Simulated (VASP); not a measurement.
# WSe (Fm-3m) in VASP: single point with LDA

Aim: the single point of WSe with LDA.

All numbers are computed with VASP 6.6.1; they aren't measurements. Logs are shortened: lines on timing, memory, paths and dates and some standing lists are left out, and cuts for length are marked.

## (1) The cell of the first run

Symmetry: Fm-3m, No. 225, cubic system. The conventional cell has a = 5.945 Å, b = 5.945 Å, c = 5.945 Å, α = 90.00°, β = 90.00°, γ = 90.00°. W (site symmetry m-3m) has 6 Se at 2.97 Å within 3.9 Å. Se (site symmetry m-3m) has 6 W at 2.97 Å within 3.9 Å.

## (2) Single point, LDA

POSCAR reads:

```
WSe
1.0
    0.0000000000      2.9724675500      2.9724675500
    2.9724675500      0.0000000000      2.9724675500
    2.9724675500      2.9724675500      0.0000000000
W Se
1 1
Direct
    0.0000000000      0.0000000000      0.0000000000
    0.5000000000      0.5000000000      0.5000000000
```

INCAR.step1 reads:

```
  PREC = Accurate
  ENCUT = 400
  EDIFF = 1E-6
  ISMEAR = -1
  SIGMA = 0.1
  LREAL = F
  LASPH = T
  NELM = 120
  ALGO = Normal
  ISIF = 2
  LWAVE = F
  LCHARG = T
  LMAXMIX = 4
  NBANDS = 17
  GGA_COMPAT = F
  NEDOS = 2001
  LORBIT = 11
```

KPOINTS.step1 reads:

```
regular mesh
0
Gamma
  10 10 10
```

INCAR.step2 reads:

```
  PREC = Accurate
  ENCUT = 400
  EDIFF = 1E-6
  ISMEAR = -5
  SIGMA = 0.1
  LREAL = F
  LASPH = T
  NELM = 120
  ALGO = Normal
  ISIF = 2
  LWAVE = F
  LCHARG = F
  LMAXMIX = 4
  LORBIT = 10
  NEDOS = 1001
  ICHARG = 11
  GGA_COMPAT = F
```

KPOINTS.step2 reads:

```
regular mesh
0
Gamma
  15 15 15
```

Potentials or basis: VASP PAW LDA potentials, release 64 (W_sv, Se).

Started as:

```sh
> cat potpaw_LDA.64/W_sv/POTCAR potpaw_LDA.64/Se/POTCAR > POTCAR
> cp INCAR.step1 INCAR
> cp KPOINTS.step1 KPOINTS
> mpirun -np 1 vasp_std > vasp.out
> cp INCAR.step2 INCAR
> cp KPOINTS.step2 KPOINTS
> mpirun -np 1 vasp_std > vasp.out
```

OUTCAR:

```text
PREC = Accurate
   ENCUT = 400
   EDIFF = 1E-6
   ISMEAR = -5
   LREAL = F
   LASPH = T
   NELM = 120
   ISIF = 2
   LORBIT = 10
   ICHARG = 11

 ion  position               nearest neighbor table
   1  0.000  0.000  0.000-   2 2.97   2 2.97   2 2.97   2 2.97   2 2.97   2 2.97
   2  0.500  0.500  0.500-   1 2.97   1 2.97   1 2.97   1 2.97   1 2.97   1 2.97

  LATTYP: Found a face centered cubic cell.
 ALAT       =     5.9449351000

  Lattice vectors:

 A1 = (   0.0000000000,   2.9724675500,   2.9724675500)
 A2 = (   2.9724675500,   0.0000000000,   2.9724675500)
 A3 = (   2.9724675500,   2.9724675500,   0.0000000000)

Analysis of symmetry for initial positions (statically):
=====================================================================
 Subroutine PRICEL returns:
 Original cell was already a primitive cell.

 Routine SETGRP: Setting up the symmetry group for a
 face centered cubic supercell.

 Subroutine GETGRP returns: Found 48 space group operations
 (whereof 48 operations were pure point group operations)
 out of a pool of 48 trial point group operations.

The static configuration has the point symmetry O_h .

Analysis of symmetry for dynamics (positions and initial velocities):
=====================================================================
 Subroutine PRICEL returns:
 Original cell was already a primitive cell.

 Routine SETGRP: Setting up the symmetry group for a
 face centered cubic supercell.

 Subroutine GETGRP returns: Found 48 space group operations
 (whereof 48 operations were pure point group operations)
 out of a pool of 48 trial point group operations.

The dynamic configuration has the point symmetry O_h .

 Subroutine INISYM returns: Found 48 space group operations
 (whereof 48 operations are pure point group operations),
 and found     1 'primitive' translations

----------------------------------------------------------------------------------------

                                     Primitive cell

  volume of cell :      52.5269

  direct lattice vectors                    reciprocal lattice vectors
     0.000000000  2.972467550  2.972467550    -0.168210415  0.168210415  0.168210415
     2.972467550  0.000000000  2.972467550     0.168210415 -0.168210415  0.168210415
     2.972467550  2.972467550  0.000000000     0.168210415  0.168210415 -0.168210415

  length of vectors
     4.203703923  4.203703923  4.203703923     0.291348985  0.291348985  0.291348985

  position of ions in fractional coordinates (direct lattice)
     0.000000000  0.000000000  0.000000000
     0.500000000  0.500000000  0.500000000

  ion indices of the primitive-cell ions
   primitive index   ion index
                 1           1
                 2           2

----------------------------------------------------------------------------------------

 KPOINTS: regular mesh

Automatic generation of k-mesh.
 Grid dimensions read from file:
 generate k-points for:   15   15   15

 Generating k-lattice:

  Cartesian coordinates                     Fractional coordinates (reciprocal lattice)
    -0.011214028  0.011214028  0.011214028     0.066666667  0.000000000  0.000000000
     0.011214028 -0.011214028  0.011214028     0.000000000  0.066666667  0.000000000
     0.011214028  0.011214028 -0.011214028     0.000000000  0.000000000  0.066666667

  Length of vectors
     0.019423266  0.019423266  0.019423266

  Shift w.r.t. Gamma in fractional coordinates (k-lattice)
     0.000000000  0.000000000  0.000000000

 TETIRR: Found    484 inequivalent tetrahedra from    20250

 Subroutine IBZKPT returns following result:
 ===========================================

 Found    120 irreducible k-points:

 Following reciprocal coordinates:
            Coordinates               Weight
  0.000000  0.000000  0.000000      1.000000
  0.066667  0.000000  0.000000      8.000000
  0.133333  0.000000  0.000000      8.000000
  0.200000  0.000000  0.000000      8.000000
  0.266667  0.000000  0.000000      8.000000
  0.333333  0.000000  0.000000      8.000000
[... 16 lines left out ...]
  0.133333  0.133333  0.000000      6.000000
  0.200000  0.133333  0.000000     24.000000
 [... further k-points ...]
   k-points           NKPTS =    120   k-points in BZ     NKDIM =    120   number of bands    NBANDS=     14
   number of dos      NEDOS =   1001   number of ions     NIONS =      2
   total plane-waves  NPLWV =  21952
   dimension x,y,z NGX =    28 NGY =   28 NGZ =   28
   dimension x,y,z NGXF=    56 NGYF=   56 NGZF=   56
   ions per type =               1   1
   NGX,Y,Z   is equivalent  to a cutoff of  11.07, 11.07, 11.07 a.u.
   NGXF,Y,Z  is equivalent  to a cutoff of  22.15, 22.15, 22.15 a.u.
 SYSTEM =  unknown system
   PREC   = accura    normal or accurate (medium, high low for compatibility)
   ISTART =      0    job   : 0-new  1-cont  2-samecut
   ICHARG =     11    charge: 1-file 2-atom 10-const
   ISPIN  =      1    spin polarized calculation?
   LNONCOLLINEAR =      F non collinear calculations
   LSORBIT =      F    spin-orbit coupling
   LASPH  =      T    aspherical Exc in radial PAW
   ENCUT  =  400.0 eV  29.40 Ry    5.42 a.u.   6.86  6.86  6.86*2*pi/ulx,y,z
   NELM   =    120;   NELMIN=  2; NELMDL=  0     # of ELM steps
   EDIFF  = 0.1E-05   stopping-criterion for ELM
   LREAL  =      F    real-space projection
   EDIFFG = 0.1E-04   stopping-criterion for IOM
   NSW    =      0    number of steps for IOM
   IBRION =     -1    ionic relax: 0-MD 1-quasi-New 2-CG
   NFREE  =      0    steps in history (QN), initial steepest desc. (CG)
   ISIF   =      2    stress and relaxation
   ISYM   =      2    0-nonsym 1-usesym 2-fastsym
   POTIM  = 0.5000    time-step for ionic-motion
   TEBEG  =    0.0;   TEEND  =   0.0 temperature during run
   PSTRESS=    0.0 pullay stress
   NELECT =      20.0000    total number of electrons
   NUPDOWN=      -1.0000    fix difference up-down
   EMIN   =  10.00;   EMAX   =-10.00  energy-range for DOS
   EFERMI =   0.00;   METHOD = LEGACY
   ISMEAR =    -5;   SIGMA  =   0.10  broadening in eV -4-tet -1-fermi 0-gaus
   EFERMI_NEDOS =   21; number of points for ismear=-14 and -15
   IALGO  =     38    algorithm
   IMIX   =      4    mixing-type and parameters
     AMIX     =   0.40;   BMIX     =  1.00
     AMIX_MAG =   1.60;   BMIX_MAG =  1.00
  volume/ion in A,a.u.               =      26.26       177.23
  Fermi-wavevector in a.u.,A,eV,Ry     =   1.186564  2.242280 19.156096  1.407933
  Thomas-Fermi vector in A             =   2.322734
   LORBIT       =     10    0 simple, 1 ext, 2 COOP (PROOUT), +10 PAW based schemes
   GGA     = CA    functional components
   LHFCALC =     F    Hartree Fock is set to
   AEXX    =    0.0000 exact exchange contribution
   IVDW    =     0    specifies the selected vdW correction
   LEPSILON=     F    determine dielectric tensor
   LRPA    =     F    only Hartree local field effects (RPA)
 non-spin polarized calculation
 Fermi weights with tetrahedron method with Bloechl corrections
  energy-cutoff  :      400.00
  volume of cell :       52.53
 maximum number of plane-waves:       969

 number of electron      20.0000007 magnetization

 Free energy of the ion-electron system (eV)
  ---------------------------------------------------
  ext. energy  EPLUGINS =         0.00000000
  ---------------------------------------------------
  free energy    TOTEN  =       -13.70423267 eV

  energy without entropy =      -13.70423267  energy(sigma->0) =      -13.70423267

 E-fermi :   4.7681     XC(G=0): -10.2952

 val. band max:        4.7974482629   @ k =   0.4667   0.3333   0.0000
 cond. band min:       4.7356514391   @ k =   0.4000   0.0000   0.0000
 fundamental gap:     -0.0617968238
 Fermi energy:         4.7680756464

 k-point     1 :       0.0000    0.0000    0.0000
  band No.  band energies     occupation
      1     -69.5753      2.00000
      2     -33.9250      2.00000
      3     -33.9250      2.00000
      4     -33.9250      2.00000
      5      -9.3522      2.00000
      6       2.6402      2.00000
      7       2.6402      2.00000
      8       2.6402      2.00000
      9       3.7815      2.00000
     10       3.7815      2.00000
     11       3.7815      2.00000
     12       3.9210      2.00000
     13       3.9479      2.00000
     14       3.9479      2.07378

 k-point     2 :       0.0667    0.0000    0.0000
  band No.  band energies     occupation
      1     -69.5753      2.00000
      2     -33.9256      2.00000
      3     -33.9251      2.00000
      4     -33.9251      2.00000
      5      -9.3258      2.00000
      6       2.1298      2.00000
      7       2.4270      2.00000
      8       2.4270      2.00000
      9       3.8229      2.00000
     10       3.8316      2.00000
     11       3.8316      2.00000
     12       4.2016      2.00000
     13       4.2016      2.00000
     14       4.4418      1.39551

 k-point     3 :       0.1333    0.0000    0.0000
  band No.  band energies     occupation
      1     -69.5752      2.00000
      2     -33.9273      2.00000
      3     -33.9253      2.00000
      4     -33.9253      2.00000
      5      -9.2495      2.00000
      6       1.3192      2.00000
      7       2.0299      2.00000
      8       2.0299      2.00000
      9       3.8900      2.00000
     10       3.9433      2.00000
     11       3.9433      2.00000
     12       4.7520      1.60582
     13       4.7520      0.90804
     14       5.3390     -0.00885
[... 324 lines left out ...]
 k-point    23 :       0.1333    0.1333    0.0000
  band No.  band energies     occupation
      1     -69.5752      2.00000
      2     -33.9271      2.00000
      3     -33.9259      2.00000
      4     -33.9259      2.00000
      5      -9.2210      2.00000
      6       0.9532      2.00000
      7       2.2222      2.00000
      8       2.2222      2.00000
      9       3.6016      2.00000
     10       4.0270      2.00000
     11       4.0843      2.00000
     12       4.3888      2.01654
     13       4.3888      2.46944
     14       6.3660      0.00000

 k-point    24 :       0.2000    0.1333    0.0000
  band No.  band energies     occupation
      1     -69.5752      2.00000
      2     -33.9287      2.00000
      3     -33.9263      2.00000
      4     -33.9261      2.00000
      5      -9.1408      2.00000
      6       0.5113      2.00000
      7       1.9172      2.00000
      8       1.9967      2.00000
      9       3.5996      2.00000
     10       4.1394      2.00000
     11       4.2160      2.00000
     12       4.6937      1.66769
     13       4.7618      0.44439
     14       7.1445      0.00000

 [... further k-points ...]

------------------------ aborting loop because EDIFF is reached ----------------------------------------

  FORCE on cell =-STRESS in cart. coord.  units (eV):
  Direction    XX          YY          ZZ          XY          YZ          ZX
  --------------------------------------------------------------------------------------
  -------------------------------------------------------------------------------------
  Total       -9.2050852     -9.2050852     -9.2050852      0.0000000     -0.0000000      0.0000000
  in kB     -280.7740934   -280.7740934   -280.7740934      0.0000000     -0.0000000      0.0000000
  external PRESSURE =    -280.7740934 kB  Pullay stress =       0.0000000 kB

 VOLUME and BASIS-vectors are now :
 -----------------------------------------------------------------------------
  energy-cutoff  :      400.00
  volume of cell :       52.53
      direct lattice vectors                 reciprocal lattice vectors
     0.000000000  2.972467550  2.972467550    -0.168210415  0.168210415  0.168210415
     2.972467550  0.000000000  2.972467550     0.168210415 -0.168210415  0.168210415
     2.972467550  2.972467550  0.000000000     0.168210415  0.168210415 -0.168210415

 POSITION                                       TOTAL-FORCE (eV/Angst)
 -----------------------------------------------------------------------------------
      0.00000      0.00000      0.00000         0.000000      0.000000      0.000000
      2.97247      2.97247      2.97247        -0.000000     -0.000000     -0.000000
 -----------------------------------------------------------------------------------
    total drift:                               -0.000000      0.000000      0.000000

  FREE ENERGIE OF THE ION-ELECTRON SYSTEM (eV)
  ---------------------------------------------------
  free  energy   TOTEN  =       -13.7042326657 eV

  energy  without entropy=      -13.7042326657  energy(sigma->0) =      -13.70423267

 total charge

# of ion       s       p       d       tot
------------------------------------------
    1        2.302   6.035   3.203  11.540
    2        1.472   2.154   0.057   3.683
--------------------------------------------------
tot          3.774   8.189   3.260  15.223
```

Wall time 82 s (1 thread of AMD EPYC (Zen 3), shared host); peak memory 0.15 GiB.

Results:

* Valence electrons inside the program's atomic spheres: W 11.54; Se 3.68

Levels at points of the mesh, in eV from the Fermi level:
```csv
k point,band 6,band 7,band 8,band 9,band 10,band 11,band 12,band 13,band 14
"(0.00, 0.00, 0.00)",-2.13,-2.13,-2.13,-0.99,-0.99,-0.99,-0.85,-0.82,-0.82
```

Caveat: the highest band is partly filled, so the run has too few bands; spin-orbit coupling is left out, which moves the levels of the heavy elements.
